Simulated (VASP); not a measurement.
# WS2 in VASP: single point with PBEsol+D4

Aim: the single point of WS2 with PBEsol+D4.

Program: VASP 6.6.1. These are calculated values, not measurements. Logs are shortened: lines on timing, memory, paths and dates and some standing lists are left out, and cuts for length are marked.

## Step 1: The cell of the first run

The cell holds a slab with vacuum, 3 atoms: a = 3.131 Å, b = 3.131 Å, c = 24.540 Å, α = 90.00°, β = 90.00°, γ = 120.00°.

## Step 2: Single point, PBEsol+D4

INCAR

```
SYSTEM = WS2
  ALGO = Normal
  DIPOL = 0.5 0.5 0.376
  EDIFF = 1E-6
  ENCUT = 400
  GGA = PS
  GGA_COMPAT = .False.
  IDIPOL = 3
  ISIF = 2
  ISMEAR = 0
  IVDW = 13
  LASPH = .True.
  LCHARG = .False.
  LDIPOL = .True.
  LREAL = .False.
  LWAVE = .False.
  NBANDS = 20
  NELM = 120
  NELMDL = -8
  PREC = Accurate
  SIGMA = 0.04
```

KPOINTS

```
k-points
0
Gamma
  12 12 1
  0 0 0
```

POSCAR

```
WS2
1.0
    3.1307378607      0.0000000000      0.0000000000
   -1.5653689303      2.7112985199      0.0000000000
    0.0000000000      0.0000000000     24.5400000000
S W
2 1
Direct
    0.6666666667      0.3333333333      0.3122498781
    0.6666666667      0.3333333333      0.4402181990
    0.3333333333      0.6666666667      0.3762222669
```

Potentials or basis: VASP PAW PBE potentials, release 64 (S, W_sv).

Started as:

```
$ cat potpaw_PBE.64/S/POTCAR potpaw_PBE.64/W_sv/POTCAR > POTCAR
$ mpirun -np 1 vasp_std > vasp.out
```

OUTCAR:

```text
SYSTEM = WS2
   EDIFF = 1E-6
   ENCUT = 400
   GGA = PS
   ISIF = 2
   ISMEAR = 0
   IVDW = 13
   LASPH = .True.
   LREAL = .False.
   NELM = 120
   NELMDL = -8
   PREC = Accurate

 ion  position               nearest neighbor table
   1  0.667  0.333  0.312-   3 2.39   3 2.39   3 2.39
   2  0.667  0.333  0.440-   3 2.39   3 2.39   3 2.39
   3  0.333  0.667  0.376-   1 2.39   1 2.39   1 2.39   2 2.39   2 2.39   2 2.39

  LATTYP: Found a hexagonal cell.
 ALAT       =     3.1307378607
 C/A-ratio  =     7.8384077786

  Lattice vectors:

 A1 = (   3.1307378607,   0.0000000000,   0.0000000000)
 A2 = (  -1.5653689303,   2.7112985199,   0.0000000000)
 A3 = (   0.0000000000,   0.0000000000,  24.5400000000)

Analysis of symmetry for initial positions (statically):
=====================================================================
 Subroutine PRICEL returns:
 Original cell was already a primitive cell.

 Routine SETGRP: Setting up the symmetry group for a
 hexagonal supercell.

 Subroutine GETGRP returns: Found  6 space group operations
 (whereof  6 operations were pure point group operations)
 out of a pool of 24 trial point group operations.

The static configuration has the point symmetry C_3v.

Analysis of symmetry for dynamics (positions and initial velocities):
=====================================================================
 Subroutine PRICEL returns:
 Original cell was already a primitive cell.

 Routine SETGRP: Setting up the symmetry group for a
 hexagonal supercell.

 Subroutine GETGRP returns: Found  6 space group operations
 (whereof  6 operations were pure point group operations)
 out of a pool of 24 trial point group operations.

The dynamic configuration has the point symmetry C_3v.

 Subroutine INISYM returns: Found  6 space group operations
 (whereof  6 operations are pure point group operations),
 and found     1 'primitive' translations

----------------------------------------------------------------------------------------

                                     Primitive cell

  volume of cell :     208.3045

  direct lattice vectors                    reciprocal lattice vectors
     3.130737861  0.000000000  0.000000000     0.319413520  0.184413482  0.000000000
    -1.565368930  2.711298520  0.000000000     0.000000000  0.368826963  0.000000000
     0.000000000  0.000000000 24.540000000     0.000000000  0.000000000  0.040749796

  length of vectors
     3.130737861  3.130737861 24.540000000     0.368826963  0.368826963  0.040749796

  position of ions in fractional coordinates (direct lattice)
     0.666666667  0.333333333  0.312249878
     0.666666667  0.333333333  0.440218199
     0.333333333  0.666666667  0.376222267

  ion indices of the primitive-cell ions
   primitive index   ion index
                 1           1
                 2           2
                 3           3

----------------------------------------------------------------------------------------

 KPOINTS: k-points

Automatic generation of k-mesh.
 Grid dimensions read from file:
 generate k-points for:   12   12    1

 Generating k-lattice:

  Cartesian coordinates                     Fractional coordinates (reciprocal lattice)
     0.026617793  0.015367790  0.000000000     0.083333333 -0.000000000  0.000000000
     0.000000000  0.030735580  0.000000000     0.000000000  0.083333333  0.000000000
     0.000000000  0.000000000  0.040749796     0.000000000  0.000000000  1.000000000

  Length of vectors
     0.030735580  0.030735580  0.040749796

  Shift w.r.t. Gamma in fractional coordinates (k-lattice)
     0.000000000  0.000000000  0.000000000

 Subroutine IBZKPT returns following result:
 ===========================================

 Found     19 irreducible k-points:

 Following reciprocal coordinates:
            Coordinates               Weight
  0.000000  0.000000  0.000000      1.000000
  0.083333  0.000000  0.000000      6.000000
  0.166667  0.000000  0.000000      6.000000
  0.250000  0.000000  0.000000      6.000000
  0.333333  0.000000  0.000000      6.000000
  0.416667  0.000000  0.000000      6.000000
[... 11 lines left out ...]
  0.333333  0.250000  0.000000     12.000000
  0.333333  0.333333  0.000000      2.000000
   k-points           NKPTS =     19   k-points in BZ     NKDIM =     19   number of bands    NBANDS=     20
   number of dos      NEDOS =    301   number of ions     NIONS =      3
   total plane-waves  NPLWV =  64000
   dimension x,y,z NGX =    20 NGY =   20 NGZ =  160
   dimension x,y,z NGXF=    40 NGYF=   40 NGZF=  320
   ions per type =               2   1
   NGX,Y,Z   is equivalent  to a cutoff of  10.62, 10.62, 10.84 a.u.
   NGXF,Y,Z  is equivalent  to a cutoff of  21.24, 21.24, 21.68 a.u.
 SYSTEM =  WS2
   PREC   = accura    normal or accurate (medium, high low for compatibility)
   ISTART =      0    job   : 0-new  1-cont  2-samecut
   ICHARG =      2    charge: 1-file 2-atom 10-const
   ISPIN  =      1    spin polarized calculation?
   LNONCOLLINEAR =      F non collinear calculations
   LSORBIT =      F    spin-orbit coupling
   LASPH  =      T    aspherical Exc in radial PAW
   ENCUT  =  400.0 eV  29.40 Ry    5.42 a.u.   5.11  5.11 40.02*2*pi/ulx,y,z
   NELM   =    120;   NELMIN=  2; NELMDL= -8     # of ELM steps
   EDIFF  = 0.1E-05   stopping-criterion for ELM
   LREAL  =      F    real-space projection
   EDIFFG = 0.1E-04   stopping-criterion for IOM
   NSW    =      0    number of steps for IOM
   IBRION =     -1    ionic relax: 0-MD 1-quasi-New 2-CG
   NFREE  =      0    steps in history (QN), initial steepest desc. (CG)
   ISIF   =      2    stress and relaxation
   ISYM   =      2    0-nonsym 1-usesym 2-fastsym
   POTIM  = 0.5000    time-step for ionic-motion
   TEBEG  =    0.0;   TEEND  =   0.0 temperature during run
   PSTRESS=    0.0 pullay stress
   NELECT =      26.0000    total number of electrons
   NUPDOWN=      -1.0000    fix difference up-down
   EMIN   =  10.00;   EMAX   =-10.00  energy-range for DOS
   EFERMI =   0.00;   METHOD = LEGACY
   ISMEAR =     0;   SIGMA  =   0.04  broadening in eV -4-tet -1-fermi 0-gaus
   EFERMI_NEDOS =   21; number of points for ismear=-14 and -15
   IALGO  =     38    algorithm
   IMIX   =      4    mixing-type and parameters
     AMIX     =   0.40;   BMIX     =  1.00
     AMIX_MAG =   1.60;   BMIX_MAG =  1.00
  volume/ion in A,a.u.               =      69.43       468.57
  Fermi-wavevector in a.u.,A,eV,Ry     =   0.818150  1.546080  9.107330  0.669370
  Thomas-Fermi vector in A             =   1.928726
   LORBIT       =      0    0 simple, 1 ext, 2 COOP (PROOUT), +10 PAW based schemes
   GGA     = PS    functional components
   LHFCALC =     F    Hartree Fock is set to
   AEXX    =    0.0000 exact exchange contribution
   IVDW    =    13    specifies the selected vdW correction
   LEPSILON=     F    determine dielectric tensor
   LRPA    =     F    only Hartree local field effects (RPA)
 non-spin polarized calculation
 Gauss-broadening in eV      SIGMA  =   0.04
  energy-cutoff  :      400.00
  volume of cell :      208.30
 maximum number of plane-waves:      3809
   NGX = 11   NGY = 11   NGZ = 81

 dipolmoment           0.000000      0.000000      0.000002 electrons x Angstroem

 number of electron      26.0000006 magnetization

 dipolmoment           0.000000      0.000000     -0.000015 electrons x Angstroem

 Free energy of the ion-electron system (eV)
  ---------------------------------------------------
  ext. energy  EPLUGINS =         0.00000000
  ---------------------------------------------------
  free energy    TOTEN  =       -25.24484479 eV

  energy without entropy =      -25.24484479  energy(sigma->0) =      -25.24484479

 E-fermi :  -2.3265     XC(G=0):  -3.2144

 val. band max:       -2.5126621631   @ k =   0.3333   0.3333   0.0000
 cond. band min:      -0.5095143028   @ k =   0.1667   0.1667   0.0000
 fundamental gap:      2.0031478603
 Fermi energy:        -2.3264565552

 k-point     1 :       0.0000    0.0000    0.0000
  band No.  band energies     occupation
      1     -76.3992      2.00000
      2     -40.6903      2.00000
      3     -40.4776      2.00000
      4     -40.4776      2.00000
      5     -17.4601      2.00000
      6     -15.7640      2.00000
[... 12 lines left out ...]
     19       2.8883      0.00000
     20       3.1585      0.00000

 k-point     2 :       0.0833    0.0000    0.0000
  band No.  band energies     occupation
      1     -76.3978      2.00000
      2     -40.6854      2.00000
      3     -40.5052      2.00000
      4     -40.4840      2.00000
      5     -17.3366      2.00000
      6     -15.7180      2.00000
[... 12 lines left out ...]
     19       3.0312      0.00000
     20       3.4409      0.00000

 k-point     3 :       0.1667    0.0000    0.0000
  band No.  band energies     occupation
      1     -76.3939      2.00000
      2     -40.6717      2.00000
      3     -40.5798      2.00000
      4     -40.5013      2.00000
      5     -16.9845      2.00000
      6     -15.5873      2.00000
[... 12 lines left out ...]
     19       3.4465      0.00000
     20       3.9191      0.00000

 k-point     4 :       0.2500    0.0000    0.0000
  band No.  band energies     occupation
      1     -76.3885      2.00000
      2     -40.6802      2.00000
      3     -40.6530      2.00000
      4     -40.5249      2.00000
      5     -16.4593      2.00000
      6     -15.3944      2.00000
[... 314 lines left out ...]
 k-point    18 :       0.3333    0.2500    0.0000
  band No.  band energies     occupation
      1     -76.3758      2.00000
      2     -40.8075      2.00000
      3     -40.6880      2.00000
      4     -40.6084      2.00000
      5     -14.8849      2.00000
      6     -14.7975      2.00000
[... 12 lines left out ...]
     19       5.3496      0.00000
     20       6.6877      0.00000

 k-point    19 :       0.3333    0.3333    0.0000
  band No.  band energies     occupation
      1     -76.3751      2.00000
      2     -40.7756      2.00000
      3     -40.7367      2.00000
      4     -40.6059      2.00000
      5     -14.7802      2.00000
      6     -14.7491      2.00000
[... 12 lines left out ...]
     19       4.7307      0.00000
     20       6.8676      0.00000

------------------------ aborting loop because EDIFF is reached ----------------------------------------

 vacuum level on the upper side and lower side of the slab       (xc-potential included)        -0.008        -0.008

  DFT-D4 for vdW energy calculation

  Edisp (eV):   -0.52524

  FORCE on cell =-STRESS in cart. coord.  units (eV):
  Direction    XX          YY          ZZ          XY          YZ          ZX
  --------------------------------------------------------------------------------------
  -------------------------------------------------------------------------------------
  Total       0.03996     0.03996     0.05088     0.00000     0.00000     0.00000
  in kB       0.30739     0.30739     0.39133     0.00000     0.00000     0.00000
  external pressure =        0.34 kB  Pullay stress =        0.00 kB

 VOLUME and BASIS-vectors are now :
 -----------------------------------------------------------------------------
  energy-cutoff  :      400.00
  volume of cell :      208.30
      direct lattice vectors                 reciprocal lattice vectors
     3.130737861  0.000000000  0.000000000     0.319413520  0.184413482  0.000000000
    -1.565368930  2.711298520  0.000000000     0.000000000  0.368826963  0.000000000
     0.000000000  0.000000000 24.540000000     0.000000000  0.000000000  0.040749796

 POSITION                                       TOTAL-FORCE (eV/Angst)
 -----------------------------------------------------------------------------------
      1.56537      0.90377      7.66261         0.000000     -0.000000     -0.027324
      1.56537      0.90377     10.80295        -0.000000      0.000000      0.017687
     -0.00000      1.80753      9.23249        -0.000000     -0.000000      0.009637
 -----------------------------------------------------------------------------------
    total drift:                                0.000001     -0.000000      0.000293

  FREE ENERGIE OF THE ION-ELECTRON SYSTEM (eV)
  ---------------------------------------------------
  free  energy   TOTEN  =       -25.7700819670 eV

  energy  without entropy=      -25.7700819670  energy(sigma->0) =      -25.77008197

 vacuum level on the upper side and lower side of the slab         3.168         3.168
```

It took 68 s on 1 thread of AMD EPYC 7R43 (Zen 3), shared host; peak memory 0.22 GiB.

Results:

| Quantity | Value |
| --- | --- |
| Free energy | -25.7701 eV |
| Largest force | 0.027 eV/Å |
| Band gap on the k mesh | 2.00 eV |
| Dispersion energy per atom | -0.175 eV |

Forces in eV/Å, atoms in the order of the input:
```
S    0.000  0.000 -0.027
S    0.000  0.000  0.018
W    0.000  0.000  0.010
```

Caveat: the PAW data sets were made with another functional, which shifts forces and pressure a little; spin-orbit coupling is left out, which moves the levels of the heavy elements.
